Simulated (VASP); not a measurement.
# Se (P3_121) in VASP: notebook, part 2 of 2

VASP 6.6.1.

### 4 Single point, PBE+D3(BJ) (volume 26.458 Å^3 an atom, c/a of the conventional cell 1.3660)

The input, INCAR:

```
  PREC = Accurate
  ENCUT = 520
  EDIFF = 1E-6
  ISMEAR = 0
  SIGMA = 0.05
  LREAL = False
  LASPH = True
  NELM = 80
  ALGO = Normal
  ISIF = 2
  LWAVE = False
  LCHARG = False
  GGA = PE
  IVDW = 12
  NBANDS = 16
```

The input, KPOINTS:

```
Automatic mesh
0
Gamma
  12 12 8
```

The input, POSCAR:

```
Se
1.0
    4.0634879723      0.0000000000      0.0000000000
   -2.0317439861      3.5190838120      0.0000000000
    0.0000000000      0.0000000000      5.5507245701
Se
3
Direct
    0.2473450684      0.0000000000      0.3333333333
    0.0000000000      0.2473450684      0.6666666667
    0.7526549316      0.7526549316      0.0000000000
```

On the command line:

```bash
$ cat potpaw_PBE.64/Se/POTCAR > POTCAR
$ mpirun -np 1 vasp_std > vasp.out
```

It took 54 s on 1 thread of Intel Xeon 6975P-C (Granite Rapids), shared host; peak memory 0.27 GiB.

The run converged. Its results:

| Property | Result |
| --- | --- |
| Free energy | -11.3091 eV |
| Pressure | -5.5 GPa |
| Largest force | 0.475 eV/Å |
| Dispersion energy per atom | -0.328 eV |

Forces on the atoms (eV/Å):
```
Se  -0.475  0.000  0.000
Se   0.237 -0.411  0.000
Se   0.237  0.411  0.000
```

Stress tensor (GPa, compression positive):
```
-3.58  0.00  0.00
 0.00 -3.58  0.00
 0.00  0.00 -9.37
```

Levels at points of the mesh, in eV from the Fermi level:
```csv
k point,band 6,band 7,band 8,band 9,band 10,band 11,band 12,band 13
"(0.00, 0.00, 0.00)",-2.83,-1.32,-1.32,-0.23,1.23,1.23,2.31,6.57
"(0.50, 0.00, 0.00)",-3.28,-3.14,-1.16,-0.77,1.29,1.64,3.63,4.83
"(0.00, 0.00, 0.50)",-2.44,-1.09,-0.83,-0.83,0.92,1.21,1.21,5.82
"(0.50, 0.00, 0.50)",-3.67,-1.98,-1.67,-0.30,0.89,2.10,2.87,6.02
```

Caveat: pairwise dispersion overbinds metals, which lowers pressure and volume.

### 5 Single point, PBE+D3(BJ) (volume 22.538 Å^3 an atom, c/a of the conventional cell 1.2108)

The input, INCAR:

```
ALGO = Normal ; EDIFF = 1E-6
ENCUT = 520 ; GGA = PE
ISIF = 2 ; ISMEAR = 0
IVDW = 12 ; LASPH = T
LCHARG = F ; LREAL = F
LWAVE = F ; NBANDS = 16
NELM = 80 ; PREC = Accurate
SIGMA = 0.05
```

The input, KPOINTS:

```
k-points
0
Gamma
  12 12 8
```

The input, POSCAR:

```
Se
1.0
    4.0100014387      0.0000000000      0.0000000000
   -2.0050007193      3.4727631151      0.0000000000
    0.0000000000      0.0000000000      4.8553097419
Se
3
Direct
    0.2473450684      0.0000000000      0.3333333333
    0.0000000000      0.2473450684      0.6666666667
    0.7526549316      0.7526549316      0.0000000000
```

Potentials or basis: VASP PAW PBE potentials, release 64 (Se).

On the command line:

```bash
$ cat potpaw_PBE.64/Se/POTCAR > POTCAR
$ mpirun -np 1 vasp_std > vasp.out
```

OUTCAR:

```text
EDIFF = 1E-6
   ENCUT = 520
   GGA = PE
   ISIF = 2
   ISMEAR = 0
   IVDW = 12
   LASPH = T
   LREAL = F
   NELM = 80
   PREC = Accurate
 IVDW          = 12

 ion  position               nearest neighbor table
   1  0.247  0.000  0.333-   3 2.36   2 2.36
   2  0.000  0.247  0.667-   3 2.36   1 2.36
   3  0.753  0.753  0.000-   2 2.36   1 2.36

  LATTYP: Found a hexagonal cell.
 ALAT       =     4.0100014387
 C/A-ratio  =     1.2108000000

  Lattice vectors:

 A1 = (   4.0100014387,   0.0000000000,   0.0000000000)
 A2 = (  -2.0050007193,   3.4727631151,   0.0000000000)
 A3 = (   0.0000000000,   0.0000000000,   4.8553097419)

Analysis of symmetry for initial positions (statically):
=====================================================================
 Subroutine PRICEL returns:
 Original cell was already a primitive cell.

 Routine SETGRP: Setting up the symmetry group for a
 hexagonal supercell.

 Subroutine GETGRP returns: Found  6 space group operations
 (whereof  2 operations were pure point group operations)
 out of a pool of 24 trial point group operations.

The static configuration has the point symmetry C_2 .
[... 167 lines left out ...]

 val. band max:        4.8249528820   @ k =   0.4167   0.1667   0.5000
 cond. band min:       5.4735997453   @ k =   0.0000   0.0000   0.5000
 fundamental gap:      0.6486468633
 Fermi energy:         5.1054540645

 k-point     1 :       0.0000    0.0000    0.0000
  band No.  band energies     occupation
      1     -12.1220      2.00000
      2      -7.4407      2.00000
      3      -7.4407      2.00000
      4       0.3958      2.00000
      5       0.9107      2.00000
      6       0.9107      2.00000
[... 433 lines left out ...]
      3      -6.5728      2.00000
      4      -0.5299      2.00000
      5      -0.0292      2.00000
      6       0.7569      2.00000
[... 8 lines left out ...]
     15      12.5638      0.00000
     16      13.1080      0.00000

 [... further k-points ...]

------------------------ aborting loop because EDIFF is reached ----------------------------------------

 Edisp (eV)   -1.16624

 E8    (eV) :    -0.4820

  FORCE on cell =-STRESS in cart. coord.  units (eV):
  Direction    XX          YY          ZZ          XY          YZ          ZX
  --------------------------------------------------------------------------------------
  -------------------------------------------------------------------------------------
  Total       2.58764     2.58764     4.67597     0.00000    -0.00000     0.00000
  in kB      61.31657    61.31657   110.80157     0.00000    -0.00000     0.00000
  external pressure =       77.81 kB  Pullay stress =        0.00 kB

 VOLUME and BASIS-vectors are now :
 -----------------------------------------------------------------------------
  energy-cutoff  :      520.00
  volume of cell :       67.61
      direct lattice vectors                 reciprocal lattice vectors
     4.010001439  0.000000000  0.000000000     0.249376469  0.143977572  0.000000000
    -2.005000719  3.472763115  0.000000000     0.000000000  0.287955143  0.000000000
     0.000000000  0.000000000  4.855309742     0.000000000  0.000000000  0.205960084

 POSITION                                       TOTAL-FORCE (eV/Angst)
 -----------------------------------------------------------------------------------
      0.99185      0.00000      1.61844         0.784559      0.000000     -0.000000
     -0.49593      0.85897      3.23687        -0.392280      0.679448      0.000000
      1.50907      2.61379      0.00000        -0.392280     -0.679448      0.000000
 -----------------------------------------------------------------------------------
    total drift:                                0.000000     -0.000000      0.000000

  FREE ENERGIE OF THE ION-ELECTRON SYSTEM (eV)
  ---------------------------------------------------
  free  energy   TOTEN  =       -11.3295379028 eV

  energy  without entropy=      -11.3295379028  energy(sigma->0) =      -11.32953790
```

OSZICAR:

```text
N       E                     dE             d eps       ncg     rms          rms(c)
DAV:   1     0.800736553471E+02    0.80074E+02   -0.74816E+03  4192   0.958E+02
DAV:   2    -0.555518554836E+01   -0.85629E+02   -0.81066E+02  5536   0.158E+02
DAV:   3    -0.101937037926E+02   -0.46385E+01   -0.46208E+01  5240   0.414E+01
DAV:   4    -0.102207551977E+02   -0.27051E-01   -0.27046E-01  5544   0.374E+00
DAV:   5    -0.102209146346E+02   -0.15944E-03   -0.15944E-03  5360   0.281E-01    0.827E+00
DAV:   6    -0.101774558210E+02    0.43459E-01   -0.28506E-02  5312   0.108E+00    0.510E+00
DAV:   7    -0.101639076950E+02    0.13548E-01   -0.58743E-02  5104   0.152E+00    0.187E-01
DAV:   8    -0.101631928898E+02    0.71481E-03   -0.70215E-03  4712   0.534E-01    0.107E-01
DAV:   9    -0.101632648501E+02   -0.71960E-04   -0.27709E-04  6032   0.103E-01    0.370E-02
DAV:  10    -0.101632957688E+02   -0.30919E-04   -0.29233E-05  5080   0.374E-02    0.610E-03
DAV:  11    -0.101632983880E+02   -0.26192E-05   -0.52333E-06  5888   0.148E-02    0.361E-03
DAV:  12    -0.101632983174E+02    0.70530E-07   -0.93211E-07  3560   0.632E-03
   1 F= -.11329538E+02 E0= -.11329538E+02  d E =-.315370E-17
```

stdout:

```text
POSCAR found type information on POSCAR Se
 POSCAR found :  1 types and       3 ions
 scaLAPACK will be used
 LDA part: xc-table for (Slater+PW92), standard interpolation
 POSCAR, INCAR and KPOINTS ok, starting setup
 FFT: planning ... GRIDC
 FFT: planning ... GRID_SOFT
 FFT: planning ... GRID
 WAVECAR not read
 entering main loop
```

It took 45 s on 1 thread of Intel Xeon 6975P-C (Granite Rapids), shared host; peak memory 0.25 GiB.

Results:

| Property | Result |
| --- | --- |
| Free energy | -11.3295 eV |
| Pressure | 7.8 GPa |
| Largest force | 0.785 eV/Å |
| Band gap on the k mesh | 0.65 eV, indirect (least direct gap 0.92 eV) |
| Dispersion energy per atom | -0.389 eV |

Forces in eV/Å, atoms in the order of the input:
```
Se   0.785  0.000  0.000
Se  -0.392  0.679  0.000
Se  -0.392 -0.679  0.000
```

 A k mesh can miss the band edges.

### 6 Single point, PBE+D3(BJ) (volume 22.538 Å^3 an atom, c/a of the conventional cell 1.1173)

The input, INCAR:

```
SYSTEM = Se
  PREC = Accurate
  ENCUT = 520
  EDIFF = 1E-6
  ISMEAR = 0
  SIGMA = 0.05
  LREAL = .FALSE.
  LASPH = .TRUE.
  NELM = 80
  ALGO = Normal
  ISIF = 2
  LWAVE = .FALSE.
  LCHARG = .FALSE.
  GGA = PE
  IVDW = 12
  NBANDS = 16
```

The input, KPOINTS:

```
Automatic mesh
0
G
  12 12 8
  0 0 0
```

The input, POSCAR:

```
Se
1.0
    4.1188761456      0.0000000000      0.0000000000
   -2.0594380728      3.5670513771      0.0000000000
    0.0000000000      0.0000000000      4.6020203175
Se
3
Direct
    0.2473450684      0.0000000000      0.3333333333
    0.0000000000      0.2473450684      0.6666666667
    0.7526549316      0.7526549316      0.0000000000
```

Potentials or basis: VASP PAW PBE potentials, release 64 (Se).

On the command line:

```bash
$ cat potpaw_PBE.64/Se/POTCAR > POTCAR
$ mpirun -np 1 vasp_std > vasp.out
```

Run time: 40 s. Hardware: 1 thread of Intel Xeon 6975P-C (Granite Rapids), shared host; peak memory 0.26 GiB.

The run converged. Its results:

| Item | Value |
| --- | --- |
| Free energy | -11.1888 eV |
| Pressure | 9.7 GPa |
| Largest force | 0.980 eV/Å |
| Band gap on the k mesh | 0.17 eV, indirect (least direct gap 1.39 eV) |
| Dispersion energy per atom | -0.388 eV |

Forces on the atoms (eV/Å):
```
Se   0.980  0.000  0.000
Se  -0.490  0.849  0.000
Se  -0.490 -0.849  0.000
```

Stress tensor (GPa, compression positive):
```
 7.24  0.00  0.00
 0.00  7.24  0.00
 0.00  0.00 14.54
```

Levels at points of the mesh, in eV from the valence-band top:
```csv
k point,band 5,band 6,band 7,band 8,band 9,band 10,band 11,band 12,band 13,band 14
"(0.00, 0.00, 0.00)",-4.37,-4.37,-2.94,-2.94,-1.22,1.30,1.56,1.56,5.95,5.95
"(0.50, 0.00, 0.00)",-5.85,-4.78,-3.90,-2.11,-1.47,1.41,1.52,3.93,4.40,7.61
"(0.00, 0.00, 0.50)",-4.27,-4.27,-2.44,-2.44,-1.74,0.17,0.17,0.68,5.79,5.98
"(0.50, 0.00, 0.50)",-5.36,-5.26,-3.25,-2.39,0.00,1.98,2.57,2.81,5.99,7.71
```

 A k mesh can miss the band edges.

### 7 Overview

```csv
cell,gap on the mesh (eV),pressure (GPa),largest force (eV/Å)
"a = 4.032, b = 4.032, c = 5.082 Å, angles 90.0, 90.0, 120.0°, 3 atoms",0.52,2.0,0.22
"a = 4.141, b = 4.141, c = 4.817 Å, angles 90.0, 90.0, 120.0°, 3 atoms",0.51,3.7,0.33
"a = 4.063, b = 4.063, c = 5.551 Å, angles 90.0, 90.0, 120.0°, 3 atoms",-,-5.5,0.47
"a = 4.010, b = 4.010, c = 4.855 Å, angles 90.0, 90.0, 120.0°, 3 atoms",0.65,7.8,0.78
"a = 4.119, b = 4.119, c = 4.602 Å, angles 90.0, 90.0, 120.0°, 3 atoms",0.17,9.7,0.98
```

Alike in all rows: task single point; level PBE+D3(BJ); potentials or basis VASP PAW PBE potentials, release 64 (Se); no spin polarisation; k mesh 12 × 12 × 8; cutoff (eV) 520; smearing gaussian 0.05 eV.

Caveats: pairwise dispersion overbinds metals, which lowers pressure and volume (some runs).

Total energies depend on the potentials used, so only differences within one code and one set of settings carry meaning.
